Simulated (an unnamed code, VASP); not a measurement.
# Ru in VASP and in the unnamed code

Contents of INCAR:

```
SYSTEM = Ru
PREC     = Accurate       ! precision mode
ENCUT    = 520            ! plane-wave cutoff, eV
EDIFF    = 1E-7           ! SCF threshold, eV
ISMEAR   = -1             ! smearing method
SIGMA    = 0.1            ! smearing width, eV
LREAL    = .FALSE.        ! projectors in reciprocal space
LASPH    = .TRUE.         ! aspherical terms in the spheres
NELM     = 100            ! most SCF steps
ALGO     = Normal         ! electronic algorithm
ISIF     = 2              ! what is computed and relaxed
LWAVE    = .FALSE.        ! write WAVECAR
LCHARG   = .TRUE.         ! write CHGCAR
LELF     = .TRUE.         ! ELF
LVHAR    = .TRUE.       
NBANDS   = 21             ! bands
```

File KPOINTS:

```
regular mesh
0
G
  11 11 11
  0 0 0
```

The input POSCAR:

```
Ru
1.0
    0.0000000000      2.6046763945      2.6046763945
    2.6046763945      0.0000000000      2.6046763945
    2.6046763945      2.6046763945      0.0000000000
Ru
2
Direct
    0.1250000000      0.1250000000      0.1250000000
    0.8750000000      0.8750000000      0.8750000000
```

Input for the unnamed code:

```yaml
crystal:
  lattice:
    - [0.0, 2.6046763945, 2.6046763945]
    - [2.6046763945, 0.0, 2.6046763945]
    - [2.6046763945, 2.6046763945, 0.0]
  atoms:
    - { symbol: Ru, position: [0.125, 0.125, 0.125] }
    - { symbol: Ru, position: [0.875, 0.875, 0.875] }
hamiltonian:
  xc: lda
  pseudopotentials:
    kind: paw
    paw:
      Ru: "pseudopotentials/Ru.paw"
basis:
  ecutwfc: 420
  fft_grid_basis: typed
kpoints:
  mp_grid: { grid: [11, 11, 11], shift: [0, 0, 0] }
magnetization:
  spin_polarized: false
scf:
  occupations: { method: fermi_dirac, width: 0.1 }
  lower_state_search: "off"
output:
  stress: true
```

Alike in both runs: task single point; functional LDA; k mesh 11 × 11 × 11; occupations fermi-dirac, width 0.1 eV; no spin polarisation.

|  | VASP | unnamed code |
| --- | --- | --- |
| version | VASP 6.6.1 | unnamed code |
| potentials or method | VASP PAW LDA potentials, release 64 (Ru_pv), cutoff 520 eV | plane waves (420 eV) with PAW, scalar-relativistic |
| valence electrons in the cell | 28 | 32 |

```csv
,VASP,unnamed code,unnamed code less VASP
pressure (GPa),20.9,19.6,-1.34
```

LDA's correlation is that of Perdew and Zunger in VASP and of Perdew and Wang (1992) in the unnamed code. VASP's potentials hold 28 valence electrons a cell and the unnamed code's 32, so a difference there can come from the potentials and not from the codes.
